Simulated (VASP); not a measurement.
The system is CO2.

```xyz
6
Lattice="4.1926 0.0000 0.0000 0.0000 4.1926 0.0000 0.0000 0.0000 4.6051" Properties=species:S:1:pos:R:3 pbc="T T T"
C     2.0963    2.0963    2.3026
C     0.0000    0.0000    0.0000
O     1.2757    2.9169    2.3026
O     2.9169    1.2757    2.3026
O     0.8206    0.8206    0.0000
O     3.3719    3.3719    0.0000
```

Base run:

```yaml
Program: VASP 6.6.1
Functional: PBE0
Potentials_or_basis: VASP PAW PBE potentials, release 64 (C, O)
Cutoff: 520 eV
k_mesh: 4 × 4 × 4
Occupations: gaussian, width 0.01 eV
Spin: no spin polarisation
```

Its results: band gap on the k mesh 9.19 eV (least direct gap 9.72 eV); pressure 1.9 GPa; largest force 0.055 eV/Å.

Question: The run is repeated on the same cell with these changes: functional from PBE0 to HSE06. What comes out?

Answer: Band gap on the k mesh 8.40 eV (least direct gap 8.93 eV); pressure 2.0 GPa; largest force 0.072 eV/Å.

Caveats: this functional lacks dispersion, which holds the molecules together, so the pressure and a relaxed volume are unreliable; the PAW data sets were made with another functional, which shifts forces and pressure a little.

A k mesh can miss the band edges.

Wall time of the runs with 6 atoms in the input: PBE0 single point, 38 min on one MPI rank of Intel Xeon Platinum 8259CL (Skylake/Cascade Lake); HSE06 single point, 45 min on one MPI rank of AMD EPYC 9755. Launch command: `mpirun -np 1 vasp_std > vasp.out`. Each time covers all that its run computed. The hosts were shared with other jobs, which can slow a run.
